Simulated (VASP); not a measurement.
# BN (P4_2/mnm) in VASP: further runs

The runs below take BN through single point, with PBEsol.

Everything below comes from runs of VASP 6.6.1. Logs are shortened: lines on timing, memory, paths and dates and some standing lists are left out, and cuts for length are marked.

## (1) The cell of the first run

The structure is tetragonal, space group P4_2/mnm (No. 136). Conventional cell: a = 4.332 Å, b = 4.332 Å, c = 2.386 Å, α = 90.00°, β = 90.00°, γ = 90.00°. B (site symmetry m2m) has 4 N at 1.46 to 1.57 Å within 2.0 Å. N (site symmetry m2m) has 4 B at 1.46 to 1.57 Å within 2.0 Å.

## (2) Single point, PBEsol

File INCAR:

```
ALGO = Normal ; EDIFF = 1E-6
ENCUT = 520 ; GGA = PS
ISIF = 2 ; ISMEAR = 0
LASPH = True ; LCHARG = False
LREAL = False ; LWAVE = False
NBANDS = 26 ; NELM = 80
PREC = Accurate ; SIGMA = 0.05
```

File KPOINTS:

```
k-points
0
Gamma
  6 6 10
```

File POSCAR:

```
BN
1.0
    4.3323000000      0.0000000000      0.0000000000
    0.0000000000      4.3323000000      0.0000000000
    0.0000000000      0.0000000000      2.3858000000
B N
4 4
Direct
    0.1741337327      0.8258662673      0.5000000000
    0.3258662673      0.3258662673      0.0000000000
    0.6741337327      0.6741337327      0.0000000000
    0.8258662673      0.1741337327      0.5000000000
    0.8123909516      0.8123909516      0.5000000000
    0.3123909516      0.6876090484      0.0000000000
    0.6876090484      0.3123909516      0.0000000000
    0.1876090484      0.1876090484      0.5000000000
```

Potentials or basis: VASP PAW PBE potentials, release 64 (B, N).

Command:

```sh
cat potpaw_PBE.64/B/POTCAR potpaw_PBE.64/N/POTCAR > POTCAR
mpirun -np 1 vasp_std > vasp.out
```

OUTCAR:

```text
EDIFF = 1E-6
   ENCUT = 520
   GGA = PS
   ISIF = 2
   ISMEAR = 0
   LASPH = True
   LREAL = False
   NELM = 80
   PREC = Accurate

 ion  position               nearest neighbor table
   1  0.174  0.826  0.500-   6 1.46   6 1.46   8 1.57   5 1.57   4 2.13
   2  0.326  0.326  0.000-   8 1.46   8 1.46   6 1.57   7 1.57   3 2.13
   3  0.674  0.674  0.000-   5 1.46   5 1.46   7 1.57   6 1.57   2 2.13
   4  0.826  0.174  0.500-   7 1.46   7 1.46   8 1.57   5 1.57   1 2.13
   5  0.812  0.812  0.500-   3 1.46   3 1.46   4 1.57   1 1.57
   6  0.312  0.688  0.000-   1 1.46   1 1.46   3 1.57   2 1.57
   7  0.688  0.312  0.000-   4 1.46   4 1.46   2 1.57   3 1.57
   8  0.188  0.188  0.500-   2 1.46   2 1.46   4 1.57   1 1.57

  LATTYP: Found a simple tetragonal cell.
 ALAT       =     4.3323000000
 C/A-ratio  =     0.5507005517

  Lattice vectors:

 A1 = (   4.3323000000,   0.0000000000,   0.0000000000)
 A2 = (   0.0000000000,   4.3323000000,   0.0000000000)
 A3 = (   0.0000000000,   0.0000000000,   2.3858000000)

Analysis of symmetry for initial positions (statically):
=====================================================================
 Subroutine PRICEL returns:
 Original cell was already a primitive cell.

 Routine SETGRP: Setting up the symmetry group for a
 simple tetragonal supercell.

 Subroutine GETGRP returns: Found 16 space group operations
 (whereof  8 operations were pure point group operations)
 out of a pool of 16 trial point group operations.

The static configuration has the point symmetry D_2h.
 The point group associated with its full space group is D_4h.

Analysis of symmetry for dynamics (positions and initial velocities):
=====================================================================
 Subroutine PRICEL returns:
 Original cell was already a primitive cell.

 Routine SETGRP: Setting up the symmetry group for a
 simple tetragonal supercell.

 Subroutine GETGRP returns: Found 16 space group operations
 (whereof  8 operations were pure point group operations)
 out of a pool of 16 trial point group operations.

The dynamic configuration has the point symmetry D_2h.
 The point group associated with its full space group is D_4h.

 Subroutine INISYM returns: Found 16 space group operations
 (whereof  8 operations are pure point group operations),
 and found     1 'primitive' translations

----------------------------------------------------------------------------------------

                                     Primitive cell

  volume of cell :      44.7787

  direct lattice vectors                    reciprocal lattice vectors
     4.332300000  0.000000000  0.000000000     0.230824273  0.000000000  0.000000000
     0.000000000  4.332300000  0.000000000     0.000000000  0.230824273  0.000000000
     0.000000000  0.000000000  2.385800000     0.000000000  0.000000000  0.419146617

  length of vectors
     4.332300000  4.332300000  2.385800000     0.230824273  0.230824273  0.419146617

  position of ions in fractional coordinates (direct lattice)
     0.174133733  0.825866267  0.500000000
     0.325866267  0.325866267  0.000000000
     0.674133733  0.674133733  0.000000000
     0.825866267  0.174133733  0.500000000
     0.812390952  0.812390952  0.500000000
     0.312390952  0.687609048  0.000000000
     0.687609048  0.312390952  0.000000000
     0.187609048  0.187609048  0.500000000

  ion indices of the primitive-cell ions
   primitive index   ion index
                 1           1
                 2           2
                 3           3
                 4           4
                 5           5
                 6           6
                 7           7
                 8           8

----------------------------------------------------------------------------------------

 KPOINTS: k-points

Automatic generation of k-mesh.
 Grid dimensions read from file:
 generate k-points for:    6    6   10

 Generating k-lattice:

  Cartesian coordinates                     Fractional coordinates (reciprocal lattice)
     0.038470712  0.000000000  0.000000000     0.166666667  0.000000000  0.000000000
     0.000000000  0.038470712  0.000000000     0.000000000  0.166666667  0.000000000
     0.000000000  0.000000000  0.041914662     0.000000000  0.000000000  0.100000000

  Length of vectors
     0.038470712  0.038470712  0.041914662

  Shift w.r.t. Gamma in fractional coordinates (k-lattice)
     0.000000000  0.000000000  0.000000000

 Subroutine IBZKPT returns following result:
 ===========================================

 Found     60 irreducible k-points:

 Following reciprocal coordinates:
            Coordinates               Weight
  0.000000  0.000000  0.000000      1.000000
  0.166667  0.000000  0.000000      4.000000
  0.333333  0.000000  0.000000      4.000000
  0.500000  0.000000  0.000000      2.000000
  0.166667  0.166667  0.000000      4.000000
  0.333333  0.166667  0.000000      8.000000
[... 16 lines left out ...]
  0.333333  0.000000  0.200000      8.000000
  0.500000  0.000000  0.200000      4.000000
 [... further k-points ...]
   k-points           NKPTS =     60   k-points in BZ     NKDIM =     60   number of bands    NBANDS=     26
   number of dos      NEDOS =    301   number of ions     NIONS =      8
   total plane-waves  NPLWV =  18432
   dimension x,y,z NGX =    32 NGY =   32 NGZ =   18
   dimension x,y,z NGXF=    64 NGYF=   64 NGZF=   36
   ions per type =               4   4
   NGX,Y,Z   is equivalent  to a cutoff of  12.28, 12.28, 12.54 a.u.
   NGXF,Y,Z  is equivalent  to a cutoff of  24.56, 24.56, 25.09 a.u.
 SYSTEM =  unknown system
   PREC   = accura    normal or accurate (medium, high low for compatibility)
   ISTART =      0    job   : 0-new  1-cont  2-samecut
   ICHARG =      2    charge: 1-file 2-atom 10-const
   ISPIN  =      1    spin polarized calculation?
   LNONCOLLINEAR =      F non collinear calculations
   LSORBIT =      F    spin-orbit coupling
   LASPH  =      T    aspherical Exc in radial PAW
   ENCUT  =  520.0 eV  38.22 Ry    6.18 a.u.   8.06  8.06  4.44*2*pi/ulx,y,z
   NELM   =     80;   NELMIN=  2; NELMDL= -5     # of ELM steps
   EDIFF  = 0.1E-05   stopping-criterion for ELM
   LREAL  =      F    real-space projection
[... 7 lines left out ...]
   TEBEG  =    0.0;   TEEND  =   0.0 temperature during run
   PSTRESS=    0.0 pullay stress
   NELECT =      32.0000    total number of electrons
   NUPDOWN=      -1.0000    fix difference up-down
   EMIN   =  10.00;   EMAX   =-10.00  energy-range for DOS
   EFERMI =   0.00;   METHOD = LEGACY
   ISMEAR =     0;   SIGMA  =   0.05  broadening in eV -4-tet -1-fermi 0-gaus
   EFERMI_NEDOS =   21; number of points for ismear=-14 and -15
   IALGO  =     38    algorithm
   IMIX   =      4    mixing-type and parameters
     AMIX     =   0.40;   BMIX     =  1.00
     AMIX_MAG =   1.60;   BMIX_MAG =  1.00
  volume/ion in A,a.u.               =       5.60        37.77
  Fermi-wavevector in a.u.,A,eV,Ry     =   1.463641  2.765880 29.146999  2.142244
  Thomas-Fermi vector in A             =   2.579711
   LORBIT       =      0    0 simple, 1 ext, 2 COOP (PROOUT), +10 PAW based schemes
   GGA     = PS    functional components
   LHFCALC =     F    Hartree Fock is set to
   AEXX    =    0.0000 exact exchange contribution
   IVDW    =     0    specifies the selected vdW correction
   LEPSILON=     F    determine dielectric tensor
   LRPA    =     F    only Hartree local field effects (RPA)
 non-spin polarized calculation
 Gauss-broadening in eV      SIGMA  =   0.05
  energy-cutoff  :      520.00
  volume of cell :       44.78
 maximum number of plane-waves:      1228
   NGX = 17   NGY = 17   NGZ =  9

 number of electron      31.9999994 magnetization

 Free energy of the ion-electron system (eV)
  ---------------------------------------------------
  ext. energy  EPLUGINS =         0.00000000
  ---------------------------------------------------
  free energy    TOTEN  =       -71.68802248 eV

  energy without entropy =      -71.68802248  energy(sigma->0) =      -71.68802248

 E-fermi :   8.1859     XC(G=0): -13.1712

 val. band max:        7.9574525509   @ k =   0.0000   0.0000   0.0000
 cond. band min:      12.5080882832   @ k =   0.0000   0.0000   0.3000
 fundamental gap:      4.5506357322
 Fermi energy:         8.1859456909

 k-point     1 :       0.0000    0.0000    0.0000
  band No.  band energies     occupation
      1     -13.1608      2.00000
      2      -8.8868      2.00000
      3      -8.8868      2.00000
      4      -8.5434      2.00000
      5      -2.7121      2.00000
      6      -2.2590      2.00000
[... 18 lines left out ...]
     25      20.5392      0.00000
     26      22.3026      0.00000

 k-point     2 :       0.1667    0.0000    0.0000
  band No.  band energies     occupation
      1     -13.0090      2.00000
      2      -9.7746      2.00000
      3      -8.7868      2.00000
      4      -8.0160      2.00000
      5      -2.9428      2.00000
      6      -1.7579      2.00000
[... 18 lines left out ...]
     25      20.6698      0.00000
     26      21.8617      0.00000

 k-point     3 :       0.3333    0.0000    0.0000
  band No.  band energies     occupation
      1     -12.5592      2.00000
      2     -10.8694      2.00000
      3      -8.5098      2.00000
      4      -7.8829      2.00000
      5      -3.0818      2.00000
      6      -1.8362      2.00000
[... 18 lines left out ...]
     25      20.7460      0.00000
     26      21.3481      0.00000

 k-point     4 :       0.5000    0.0000    0.0000
  band No.  band energies     occupation
      1     -11.8310      2.00000
      2     -11.8310      2.00000
      3      -8.1431      2.00000
      4      -8.1431      2.00000
      5      -2.6866      2.00000
      6      -2.6866      2.00000
[... 18 lines left out ...]
     25      20.9958      0.00000
     26      20.9958      0.00000

 k-point     5 :       0.1667    0.1667    0.0000
  band No.  band energies     occupation
      1     -12.8589      2.00000
      2      -9.9436      2.00000
      3      -9.1655      2.00000
      4      -7.8388      2.00000
      5      -2.9244      2.00000
      6      -1.4674      2.00000
[... 18 lines left out ...]
     25      20.5031      0.00000
     26      21.8947      0.00000

 k-point     6 :       0.3333    0.1667    0.0000
  band No.  band energies     occupation
      1     -12.4149      2.00000
      2     -10.7872      2.00000
      3      -9.0233      2.00000
      4      -8.0450      2.00000
      5      -2.6920      2.00000
      6      -1.2174      2.00000
[... 427 lines left out ...]
 k-point    21 :       0.0000    0.0000    0.2000
  band No.  band energies     occupation
      1     -12.4270      2.00000
      2      -8.3024      2.00000
      3      -8.3024      2.00000
      4      -8.0521      2.00000
      5      -2.5450      2.00000
      6      -1.3928      2.00000
[... 18 lines left out ...]
     25      21.3584      0.00000
     26      22.6620      0.00000

 k-point    22 :       0.1667    0.0000    0.2000
  band No.  band energies     occupation
      1     -12.2786      2.00000
      2      -9.1574      2.00000
      3      -8.2119      2.00000
      4      -7.5502      2.00000
      5      -2.5681      2.00000
      6      -0.9656      2.00000
[... 18 lines left out ...]
     25      21.4669      0.00000
     26      22.3556      0.00000

 k-point    23 :       0.3333    0.0000    0.2000
  band No.  band energies     occupation
      1     -11.8395      2.00000
      2     -10.2026      2.00000
      3      -7.9639      2.00000
      4      -7.4240      2.00000
      5      -2.5125      2.00000
      6      -1.2872      2.00000
[... 18 lines left out ...]
     25      21.3036      0.00000
     26      22.3445      0.00000

 k-point    24 :       0.5000    0.0000    0.2000
  band No.  band energies     occupation
      1     -11.1313      2.00000
      2     -11.1313      2.00000
      3      -7.6429      2.00000
      4      -7.6429      2.00000
      5      -2.0905      2.00000
      6      -2.0905      2.00000
[... 18 lines left out ...]
     25      21.4004      0.00000
     26      21.4004      0.00000

 [... further k-points ...]

------------------------ aborting loop because EDIFF is reached ----------------------------------------

  FORCE on cell =-STRESS in cart. coord.  units (eV):
  Direction    XX          YY          ZZ          XY          YZ          ZX
  --------------------------------------------------------------------------------------
  -------------------------------------------------------------------------------------
  Total        6.9464714      6.9464714     22.6323051     -0.0000000      0.0000000      0.0000000
  in kB      248.5442699    248.5442699    809.7823231     -0.0000000      0.0000000      0.0000000
  external PRESSURE =     435.6236210 kB  Pullay stress =       0.0000000 kB

 VOLUME and BASIS-vectors are now :
 -----------------------------------------------------------------------------
  energy-cutoff  :      520.00
  volume of cell :       44.78
      direct lattice vectors                 reciprocal lattice vectors
     4.332300000  0.000000000  0.000000000     0.230824273  0.000000000  0.000000000
     0.000000000  4.332300000  0.000000000     0.000000000  0.230824273  0.000000000
     0.000000000  0.000000000  2.385800000     0.000000000  0.000000000  0.419146617

 POSITION                                       TOTAL-FORCE (eV/Angst)
 -----------------------------------------------------------------------------------
      0.75440      3.57790      1.19290        -0.346507      0.346507     -0.000000
      1.41175      1.41175      0.00000         0.346507      0.346507     -0.000000
      2.92055      2.92055      0.00000        -0.346507     -0.346507      0.000000
      3.57790      0.75440      1.19290         0.346507     -0.346507     -0.000000
      3.51952      3.51952      1.19290         0.375269      0.375269     -0.000000
      1.35337      2.97893      0.00000         0.375269     -0.375269     -0.000000
      2.97893      1.35337      0.00000        -0.375269      0.375269     -0.000000
      0.81278      0.81278      1.19290        -0.375269     -0.375269     -0.000000
 -----------------------------------------------------------------------------------
    total drift:                                0.000000     -0.000000     -0.000000

  FREE ENERGIE OF THE ION-ELECTRON SYSTEM (eV)
  ---------------------------------------------------
  free  energy   TOTEN  =       -71.6880224779 eV

  energy  without entropy=      -71.6880224779  energy(sigma->0) =      -71.68802248
```

Wall time 60 s (1 thread of Intel Xeon Platinum 8375C at 2.90GHz (Ice Lake), shared host); peak memory 0.18 GiB.

What came out:

```
Free energy            : -71.6880 eV
Pressure               : 43.6 GPa
Largest force          : 0.531 eV/Å
Band gap on the k mesh : 4.55 eV (least direct gap 5.86 eV)
```

Forces on the atoms (eV/Å):
```
B   -0.347  0.347  0.000
B    0.347  0.347  0.000
B   -0.347 -0.347  0.000
B    0.347 -0.347  0.000
N    0.375  0.375  0.000
N    0.375 -0.375  0.000
N   -0.375  0.375  0.000
N   -0.375 -0.375  0.000
```

Caveat: the stress differs along the axes, from 25 to 81 GPa; the PAW data sets were made with another functional, which shifts forces and pressure a little.

## (3) Single point, PBEsol

File INCAR:

```
SYSTEM = BN
ALGO = Normal
EDIFF = 1E-6
ENCUT = 520
GGA = PS
ISIF = 2
ISMEAR = 0
LASPH = .True.
LCHARG = .True.
LELF = .True.
LREAL = .False.
LVHAR = .True.
LWAVE = .False.
NBANDS = 26
NELM = 100
PREC = Accurate
SIGMA = 0.05
```

File KPOINTS:

```
k-points
0
Gamma
  6 6 10
  0 0 0
```

Edit POSCAR of step 2 so:

```diff
@@ -2,5 +2,5 @@
 1.0
-    4.3323000000      0.0000000000      0.0000000000
-    0.0000000000      4.3323000000      0.0000000000
-    0.0000000000      0.0000000000      2.3858000000
+    4.2663000000      0.0000000000      0.0000000000
+    0.0000000000      4.2663000000      0.0000000000
+    0.0000000000      0.0000000000      2.4619000000
 B N
```

Potentials or basis: VASP PAW PBE potentials, release 64 (B, N).

Command:

```sh
cat potpaw_PBE.64/B/POTCAR potpaw_PBE.64/N/POTCAR > POTCAR
mpirun -np 1 vasp_std > vasp.out
```

Wall time 49 s (1 thread of Intel Xeon Platinum 8375C at 2.90GHz (Ice Lake), shared host); peak memory 0.17 GiB.

The run converged. Its results:

```
Free energy            : -71.9609 eV
Pressure               : 40.5 GPa
Largest force          : 0.208 eV/Å
Band gap on the k mesh : 4.48 eV (least direct gap 5.72 eV)
```

Forces on the atoms (eV/Å):
```
B   -0.045  0.045  0.000
B    0.045  0.045  0.000
B   -0.045 -0.045  0.000
B    0.045 -0.045  0.000
N   -0.147 -0.147  0.000
N   -0.147  0.147  0.000
N    0.147 -0.147  0.000
N    0.147  0.147  0.000
```

Stress tensor (GPa, compression positive):
```
38.72  0.00  0.00
 0.00 38.72  0.00
 0.00  0.00 43.94
```

Levels at points of the mesh, in eV from the valence-band top:
| k point | band 12 | band 13 | band 14 | band 15 | band 16 | band 17 | band 18 | band 19 | band 20 | band 21 |
| --- | --- | --- | --- | --- | --- | --- | --- | --- | --- | --- |
| (0.00, 0.00, 0.00) | -2.52 | -0.44 | -0.29 | 0.00 | 0.00 | 7.48 | 7.78 | 8.77 | 8.95 | 8.95 |
| (0.50, 0.00, 0.00) | -3.63 | -1.56 | -1.56 | -1.40 | -1.40 | 8.25 | 8.25 | 8.93 | 8.93 | 9.61 |
| (0.50, 0.50, 0.00) | -3.42 | -2.94 | -2.94 | -2.73 | -2.73 | 7.84 | 7.84 | 8.81 | 8.81 | 9.40 |
| (0.00, 0.00, 0.50) | -5.66 | -4.67 | -4.67 | -3.74 | -3.74 | 6.39 | 6.39 | 10.83 | 10.83 | 12.14 |
| (0.50, 0.00, 0.50) | -5.07 | -4.04 | -4.04 | -2.44 | -2.44 | 7.11 | 7.11 | 9.08 | 9.08 | 9.87 |
| (0.50, 0.50, 0.50) | -3.90 | -3.36 | -3.36 | -2.79 | -2.79 | 6.46 | 6.46 | 7.53 | 7.53 | 8.52 |

Caveat: the stress differs along the axes, from 39 to 44 GPa; the PAW data sets were made with another functional, which shifts forces and pressure a little. A k mesh can miss the band edges.
